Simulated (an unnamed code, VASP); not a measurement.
Two plane-wave programs on SiC3

POSCAR

```
SiC3
1.0
    1.4154339595      0.8172011775      4.6700734293
   -1.4154339595      0.8172011775      4.6700734293
    0.0000000000     -1.6344023551      4.6700734293
C Si
3 1
Direct
    1.0082378924      0.0082378924      0.0082378924
    0.4889604674      0.4889604674      0.4889604674
    0.3791724033      0.3791724033      0.3791724033
    0.8736292368      0.8736292368      0.8736292368
```

INCAR.step1

```
  PREC = Accurate
  ENCUT = 520
  EDIFF = 1E-5
  ISMEAR = 0
  SIGMA = 0.01
  LREAL = F
  LASPH = T
  NELM = 60
  ALGO = Normal
  ISIF = 2
  LWAVE = T
  LCHARG = F
  GGA = PE
  NBANDS = 16
```

INCAR.step2

```
  PREC = Accurate
  ENCUT = 520
  EDIFF = 1E-7
  ISMEAR = 0
  SIGMA = 0.01
  LREAL = F
  LASPH = T
  NELM = 60
  ALGO = Normal
  ISIF = 2
  LWAVE = F
  LCHARG = F
  GGA = PE
  LHFCALC = T
  HFSCREEN = 0.2079
  PRECFOCK = Normal
  ISTART = 1
  NBANDS = 16
```

Contents of KPOINTS:

```
regular mesh
0
Gamma
  6 6 6
```

Input for the unnamed code:

```yaml
crystal:
  lattice:
    - [1.4154339595, 0.8172011775, 4.6700734293]
    - [-1.4154339595, 0.8172011775, 4.6700734293]
    - [0.0, -1.6344023551, 4.6700734293]
  atoms:
    - { symbol: C, position: [1.0082378924, 0.0082378924, 0.0082378924] }
    - { symbol: C, position: [0.4889604674, 0.4889604674, 0.4889604674] }
    - { symbol: C, position: [0.3791724033, 0.3791724033, 0.3791724033] }
    - { symbol: Si, position: [0.8736292368, 0.8736292368, 0.8736292368] }
kpoints:
  mp_grid: { grid: [6, 6, 6] }
hamiltonian:
  xc: hse06
scf:
  occupations: { method: fixed }
  n_extra_bands: 5
  mixing: { ndim: 30 }
  max_iter: 52
output:
  forces: true
  stress: true
  eigenvalues: true
```

Alike in both runs: task single point; functional HSE06; k mesh 6 × 6 × 6; no spin polarisation.

|  | VASP | unnamed code |
| --- | --- | --- |
| version | VASP 6.6.1 | unnamed code |
| potentials or method | VASP PAW PBE potentials, release 64 (C, Si) | plane waves |
| plane-wave cutoff (eV) | 520 | 420 |
| occupations | gaussian, width 0.01 eV | fixed |
| valence electrons in the cell | 16 | 16 |

The unnamed code gave:

```
gap on the k mesh at the Fermi level (eV)                     : 2.52
pressure (GPa)                                                : -3.2
traceless stress, the component that is largest in VASP (GPa) : 0.41
rms of the force components (eV/Å)                            : 0.110
```

Problem. What did VASP give for the same quantities?

Solution. gap on the k mesh at the Fermi level (eV): 2.52; pressure (GPa): -3.5; traceless stress, the component that is largest in VASP (GPa): 0.37; rms of the force components (eV/Å): 0.096.

Atom by atom the forces differ by 0.026 eV/Å (rms over components). The unnamed code's warnings: stress exchange threshold loose, stress scf threshold loose.

The k mesh is coarse, so the values compare programs but aren't converged.

Run times:

- unnamed code: 23 s of wall time on 4 threads (processor not recorded), started by `dft run input.yaml --threads 4 --pin off --max-ram 3686MiB --backend cpu --events-out ev --progress --plain --runs-dir out`.

Each time is that of a single run on a host shared with other jobs, which can slow it. A run may also have computed things that aren't shown. The unnamed code was a development build.
